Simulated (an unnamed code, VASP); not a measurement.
## Two plane-wave programs on ZrC

INCAR

```
SYSTEM = ZrC
PREC     = Accurate       ! precision mode
ENCUT    = 600            ! plane-wave cutoff, eV
EDIFF    = 1E-7           ! SCF threshold, eV
ISMEAR   = 0              ! smearing method
SIGMA    = 0.1            ! smearing width, eV
LREAL    = .False.        ! projectors in reciprocal space
LASPH    = .True.         ! aspherical terms in the spheres
NELM     = 120            ! most SCF steps
ALGO     = Normal         ! electronic algorithm
ISIF     = 3              ! what is computed and relaxed
LWAVE    = .False.        ! write WAVECAR
LCHARG   = .False.        ! write CHGCAR
GGA      = PS             ! functional
IBRION   = 2              ! ionic algorithm
NSW      = 100            ! ionic steps
EDIFFG   = -0.005         ! ionic threshold
GGA_COMPAT= .False.      
NELMIN   = 4
```

The input KPOINTS:

```
regular mesh
0
Gamma
  16 16 16
  0 0 0
```

The input POSCAR:

```
ZrC
1.0
    0.0000000000      2.3345629349      2.3345629349
    2.3345629349      0.0000000000      2.3345629349
    2.3345629349      2.3345629349      0.0000000000
Zr C
1 1
Direct
    0.0000000000      0.0000000000      0.0000000000
    0.5000000000      0.5000000000      0.5000000000
```

Input for the unnamed code:

```yaml
crystal:
  lattice:
    - [0.0, 2.3345629349, 2.3345629349]
    - [2.3345629349, 0.0, 2.3345629349]
    - [2.3345629349, 2.3345629349, 0.0]
  atoms:
    - { symbol: Zr, position: [0.0, 0.0, 0.0] }
    - { symbol: C, position: [0.5, 0.5, 0.5] }
basis:
  ecutwfc: 420
kpoints:
  mp_grid: { grid: [16, 16, 16] }
hamiltonian:
  xc: pbesol
scf:
  occupations: { method: gaussian, width: 0.1 }
output:
  forces: true
  stress: true
  eigenvalues: true
  write_density: true
  write_potential: true
  elf: true
  volumetric_format: npy
relax:
  adjacent_minimum: "off"
  f_tol: 0.005
  max_steps: 80
  cell: { stress_tol: 0.05 }
```

Alike in both runs: task relaxation of cell and atoms; functional PBEsol; k mesh 16 × 16 × 16; occupations gaussian, width 0.1 eV; no spin polarisation.

```csv
,VASP,unnamed code
version,VASP 6.6.1,unnamed code
potentials or method,"VASP PAW PBE potentials, release 64 (Zr_sv, C)","scalar-relativistic, plane waves, PAW"
plane-wave cutoff (eV),600,420
valence electrons in the cell,16,16
```

|  | VASP | unnamed code | unnamed code less VASP |
| --- | --- | --- | --- |
| gap on the k mesh at the Fermi level, each at its own relaxed structure (eV) | none | none | - |
| relaxed volume (Å³/atom) | 12.74 | 12.72 | -0.013 |
| relaxed length of the cell vector where the two differ most in proportion (Å) | 3.303 | 3.302 | -0.0012 |

VASP's potentials were made for PBE, not for PBEsol. A gap of «none» marks a metal or a gap that the smearing closes.

How long it took:

- unnamed code: 7.7 s of wall time on 1 thread of an Arm Neoverse V1, started by `dft run input.yaml --threads 1 --pin off --max-ram 2560MiB --backend cpu --events-out ev --progress --plain --runs-dir out`.

Each time is that of a single run on a shared host, so it is rough. The unnamed code's time covers its whole relaxation, of 2 steps. The unnamed code was a development build.
